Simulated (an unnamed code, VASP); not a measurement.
**One calculation of SiHg2, two programs**

```
CELL_PARAMETERS angstrom
0.00000 3.28811 3.28811
3.28811 0.00000 3.28811
3.28811 3.28811 0.00000
ATOMIC_POSITIONS crystal
Si 0.00000 0.00000 0.00000
Hg 0.25000 0.25000 0.25000
Hg 0.75000 0.75000 0.75000
```

Alike in both runs: functional PBE; k mesh 12 × 12 × 12; occupations gaussian, width 0.1 eV; no spin polarisation.

The unnamed code relaxed the structure, and its values are those at the end. VASP's run is a single point on that final structure, the one shown.

|  | VASP | unnamed code |
| --- | --- | --- |
| version | VASP 6.6.1 | unnamed code |
| potentials or method | VASP PAW PBE potentials, release 64 (Si, Hg) | scalar-relativistic, plane waves, PAW |
| plane-wave cutoff (eV) | 520 | 420 |
| valence electrons in the cell | 28 | 44 |

|  | VASP | unnamed code | unnamed code less VASP |
| --- | --- | --- | --- |
| gap on the k mesh at the Fermi level (eV) | none | none | - |
| pressure (GPa) | 0.2 | 0.0 | -0.23 |

A gap of «none» marks a metal or a gap that the smearing closes. With one functional, cell and mesh, what is left measures potentials, basis and numerics. VASP's potentials hold 28 valence electrons a cell and the unnamed code's 44, so a difference there can come from the potentials and not from the codes.

Spin-orbit coupling is off throughout.

Time and hardware:

|  | unnamed code | VASP |
| --- | --- | --- |
| wall time | 26 s | not given |
| run on | 1 thread | 1 core |
| processor | Intel Xeon 6975P-C (Granite Rapids) | Intel Xeon Platinum 8488C (Sapphire Rapids) |
| launch command | `dft run input.yaml --threads 1 --pin off --max-ram 2560MiB --backend cpu --events-out ev --progress --plain --runs-dir out` | `mpirun -np 1 vasp_std > vasp.out` |

Each run was timed once on a shared host, so it is rough. The unnamed code's time covers its whole relaxation, of 4 steps. The unnamed code was a development build. These times show the scale of the cost.
